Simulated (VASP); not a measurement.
# MoS2 in VASP: single point with LDA

Aim: the single point of MoS2 with LDA.

Everything below comes from runs of VASP 6.6.1. Logs are shortened: lines on timing, memory, paths and dates and some standing lists are left out, and cuts for length are marked.

## Step 1: The cell of the first run

The cell holds a sheet with vacuum, 3 atoms: a = 3.120 Å, b = 3.120 Å, c = 30.040 Å, α = 90.00°, β = 90.00°, γ = 120.00°.

## Step 2: Single point, LDA

Contents of INCAR:

```
  PREC = Accurate
  ENCUT = 400
  EDIFF = 1E-6
  ISMEAR = 0
  SIGMA = 0.03
  LREAL = False
  LASPH = True
  NELM = 120
  ALGO = Normal
  ISIF = 2
  LWAVE = False
  LCHARG = False
  LDIPOL = True
  IDIPOL = 3
  DIPOL = 0.5 0.5 0.285
  GGA = CA
  NBANDS = 20
  GGA_COMPAT = False
  NELMDL = -8
```

Contents of KPOINTS:

```
Automatic mesh
0
Gamma
  12 12 1
```

Contents of POSCAR:

```
MoS2
1.0
    3.1200736891      0.0000000000      0.0000000000
   -1.5600368446      2.7020630764      0.0000000000
    0.0000000000      0.0000000000     30.0399999981
S Mo
2 1
Direct
    0.6666666667      0.3333333333      0.2332572948
    0.6666666667      0.3333333333      0.3366494961
    0.3333333333      0.6666666667      0.2849533955
```

Potentials or basis: VASP PAW LDA potentials, release 64 (S, Mo_sv).

Launch:

```
$ cat potpaw_LDA.64/S/POTCAR potpaw_LDA.64/Mo_sv/POTCAR > POTCAR
$ mpirun -np 1 vasp_std > vasp.out
```

OUTCAR:

```text
PREC = Accurate
   ENCUT = 400
   EDIFF = 1E-6
   ISMEAR = 0
   LREAL = False
   LASPH = True
   NELM = 120
   ISIF = 2
   GGA = CA
   NELMDL = -8

 ion  position               nearest neighbor table
   1  0.667  0.333  0.233-   3 2.38   3 2.38   3 2.38
   2  0.667  0.333  0.337-   3 2.38   3 2.38   3 2.38
   3  0.333  0.667  0.285-   2 2.38   2 2.38   2 2.38   1 2.38   1 2.38   1 2.38

  LATTYP: Found a hexagonal cell.
 ALAT       =     3.1200736891
 C/A-ratio  =     9.6279777311

  Lattice vectors:

 A1 = (   3.1200736891,   0.0000000000,   0.0000000000)
 A2 = (  -1.5600368446,   2.7020630764,   0.0000000000)
 A3 = (   0.0000000000,   0.0000000000,  30.0399999981)

Analysis of symmetry for initial positions (statically):
=====================================================================
 Subroutine PRICEL returns:
 Original cell was already a primitive cell.

 Routine SETGRP: Setting up the symmetry group for a
 hexagonal supercell.

 Subroutine GETGRP returns: Found 12 space group operations
 (whereof  6 operations were pure point group operations)
 out of a pool of 24 trial point group operations.

The static configuration has the point symmetry C_3v.
 The point group associated with its full space group is D_3h.

Analysis of symmetry for dynamics (positions and initial velocities):
=====================================================================
 Subroutine PRICEL returns:
 Original cell was already a primitive cell.

 Routine SETGRP: Setting up the symmetry group for a
 hexagonal supercell.

 Subroutine GETGRP returns: Found 12 space group operations
 (whereof  6 operations were pure point group operations)
 out of a pool of 24 trial point group operations.

The dynamic configuration has the point symmetry C_3v.
 The point group associated with its full space group is D_3h.

 Subroutine INISYM returns: Found 12 space group operations
 (whereof  6 operations are pure point group operations),
 and found     1 'primitive' translations

----------------------------------------------------------------------------------------

                                     Primitive cell

  volume of cell :     253.2563

  direct lattice vectors                    reciprocal lattice vectors
     3.120073689  0.000000000  0.000000000     0.320505251  0.185043793  0.000000000
    -1.560036845  2.702063076  0.000000000     0.000000000  0.370087586  0.000000000
     0.000000000  0.000000000 30.039999998     0.000000000  0.000000000  0.033288948
[... 85 lines left out ...]
   NFREE  =      0    steps in history (QN), initial steepest desc. (CG)
   ISIF   =      2    stress and relaxation
   ISYM   =      2    0-nonsym 1-usesym 2-fastsym
   POTIM  = 0.5000    time-step for ionic-motion
   TEBEG  =    0.0;   TEEND  =   0.0 temperature during run
   PSTRESS=    0.0 pullay stress
   NELECT =      26.0000    total number of electrons
   NUPDOWN=      -1.0000    fix difference up-down
   EMIN   =  10.00;   EMAX   =-10.00  energy-range for DOS
   EFERMI =   0.00;   METHOD = LEGACY
   ISMEAR =     0;   SIGMA  =   0.03  broadening in eV -4-tet -1-fermi 0-gaus
   EFERMI_NEDOS =   21; number of points for ismear=-14 and -15
   IALGO  =     38    algorithm
   IMIX   =      4    mixing-type and parameters
     AMIX     =   0.40;   BMIX     =  1.00
     AMIX_MAG =   1.60;   BMIX_MAG =  1.00
  volume/ion in A,a.u.               =      84.42       569.69
  Fermi-wavevector in a.u.,A,eV,Ry     =   0.766559  1.448587  7.994966  0.587613
  Thomas-Fermi vector in A             =   1.866925
   LORBIT       =      0    0 simple, 1 ext, 2 COOP (PROOUT), +10 PAW based schemes
   GGA     = CA    functional components
   LHFCALC =     F    Hartree Fock is set to
   AEXX    =    0.0000 exact exchange contribution
   IVDW    =     0    specifies the selected vdW correction
   LEPSILON=     F    determine dielectric tensor
   LRPA    =     F    only Hartree local field effects (RPA)
 non-spin polarized calculation
 Gauss-broadening in eV      SIGMA  =   0.03
  energy-cutoff  :      400.00
  volume of cell :      253.26
 maximum number of plane-waves:      4641
   NGX = 11   NGY = 11   NGZ = 97

 dipolmoment           0.000000      0.000000     -0.000007 electrons x Angstroem

 number of electron      26.0000001 magnetization

 dipolmoment           0.000000      0.000000      0.000005 electrons x Angstroem

 Free energy of the ion-electron system (eV)
  ---------------------------------------------------
  ext. energy  EPLUGINS =         0.00000000
  ---------------------------------------------------
  free energy    TOTEN  =       -24.36509318 eV

  energy without entropy =      -24.36509318  energy(sigma->0) =      -24.36509318

 E-fermi :  -3.3118     XC(G=0):  -2.6640

 val. band max:       -3.4460349784   @ k =   0.3333   0.3333   0.0000
 cond. band min:      -1.5770156358   @ k =   0.3333   0.3333   0.0000
 fundamental gap:      1.8690193426
 Fermi energy:        -3.3118342248

 k-point     1 :       0.0000    0.0000    0.0000
  band No.  band energies     occupation
      1     -63.8479      2.00000
      2     -38.2473      2.00000
      3     -37.9501      2.00000
      4     -37.9501      2.00000
      5     -17.6856      2.00000
      6     -16.2896      2.00000
[... 426 lines left out ...]
     19       4.1682      0.00000
     20       6.1495      0.00000

------------------------ aborting loop because EDIFF is reached ----------------------------------------

 vacuum level on the upper side and lower side of the slab       (xc-potential included)        -0.007        -0.008

  FORCE on cell =-STRESS in cart. coord.  units (eV):
  Direction    XX          YY          ZZ          XY          YZ          ZX
  --------------------------------------------------------------------------------------
  -------------------------------------------------------------------------------------
  Total       -0.0276538     -0.0276538     -0.0536497      0.0000000      0.0000000      0.0000000
  in kB       -0.1749463     -0.1749463     -0.3394043      0.0000000      0.0000000      0.0000000
  external PRESSURE =      -0.2297656 kB  Pullay stress =       0.0000000 kB

 VOLUME and BASIS-vectors are now :
 -----------------------------------------------------------------------------
  energy-cutoff  :      400.00
  volume of cell :      253.26
      direct lattice vectors                 reciprocal lattice vectors
     3.120073689  0.000000000  0.000000000     0.320505251  0.185043793  0.000000000
    -1.560036845  2.702063076  0.000000000     0.000000000  0.370087586  0.000000000
     0.000000000  0.000000000 30.039999998     0.000000000  0.000000000  0.033288948

 POSITION                                       TOTAL-FORCE (eV/Angst)
 -----------------------------------------------------------------------------------
      1.56004      0.90069      7.00705         0.000000      0.000000     -0.013566
      1.56004      0.90069     10.11295         0.000000      0.000000      0.013566
     -0.00000      1.80138      8.56000        -0.000000      0.000000     -0.000000
 -----------------------------------------------------------------------------------
    total drift:                                0.000001     -0.000000      0.000070

  FREE ENERGIE OF THE ION-ELECTRON SYSTEM (eV)
  ---------------------------------------------------
  free  energy   TOTEN  =       -24.3650931824 eV

  energy  without entropy=      -24.3650931824  energy(sigma->0) =      -24.36509318

 vacuum level on the upper side and lower side of the slab         2.699         2.699
```

stdout:

```text
POSCAR found type information on POSCAR S Mo
 POSCAR found :  2 types and       3 ions
 scaLAPACK will be used
 LDA part: xc-table for (Slater(with rela. corr.)+CA(PZ))
 , standard interpolation
 POSCAR, INCAR and KPOINTS ok, starting setup
 FFT: planning ... GRIDC
 FFT: planning ... GRID_SOFT
 FFT: planning ... GRID
 WAVECAR not read
 entering main loop
```

Wall time 2.6 min (1 thread of Intel Xeon 8259CL, shared host); peak memory 0.24 GiB.

What came out:

- Free energy: -24.3651 eV
- Largest force: 0.014 eV/Å
- Band gap on the k mesh: 1.87 eV

Forces on the atoms (eV/Å):
```
S    0.000  0.000 -0.014
S    0.000  0.000  0.014
Mo   0.000  0.000  0.000
```

Levels at points of the mesh, in eV from the valence-band top:
| k point | band 9 | band 10 | band 11 | band 12 | band 13 | band 14 | band 15 | band 16 | band 17 | band 18 |
| --- | --- | --- | --- | --- | --- | --- | --- | --- | --- | --- |
| (0.00, 0.00, 0.00) | -2.63 | -1.89 | -1.45 | -1.45 | -0.11 | 2.96 | 2.96 | 3.25 | 3.25 | 5.62 |
| (0.50, 0.00, 0.00) | -4.20 | -3.23 | -1.92 | -0.83 | -0.63 | 2.48 | 2.98 | 3.99 | 4.58 | 6.23 |
